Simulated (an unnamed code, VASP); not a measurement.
Li3Pb: VASP beside the unnamed code

```
CELL_PARAMETERS angstrom
0.00000 3.34350 3.34350
3.34350 0.00000 3.34350
3.34350 3.34350 0.00000
ATOMIC_POSITIONS crystal
Li 0.50000 0.50000 0.50000
Li 0.25000 0.25000 0.25000
Li 0.75000 0.75000 0.75000
Pb 0.00000 0.00000 0.00000
```

Alike in both runs: task relaxation of cell and atoms; functional r2SCAN; dispersion D4; k mesh 7 × 7 × 7; occupations fermi-dirac, width 0.1 eV; no spin polarisation.

|  | VASP | unnamed code |
| --- | --- | --- |
| version | VASP 6.6.1 | unnamed code |
| potentials or method | VASP PAW PBE potentials, release 64 (Li_sv, Pb_d), cutoff 600 eV | plane waves, PAW |
| valence electrons in the cell | 23 | 23 |

|  | VASP | unnamed code | unnamed code less VASP |
| --- | --- | --- | --- |
| relaxed volume (Å³/atom) | 18.19 | 18.34 | +0.147 |
| relaxed length of the cell vector where the two differ most in proportion (Å) | 4.686 | 4.698 | +0.0126 |

VASP's potentials were made for PBE, not for r2SCAN. The unnamed code's warnings: stress scf threshold loose.

Spin-orbit coupling is off throughout. Noted on VASP's run: the cutoff is under 1.25 times that of the potentials, so the pressure is a little rough.
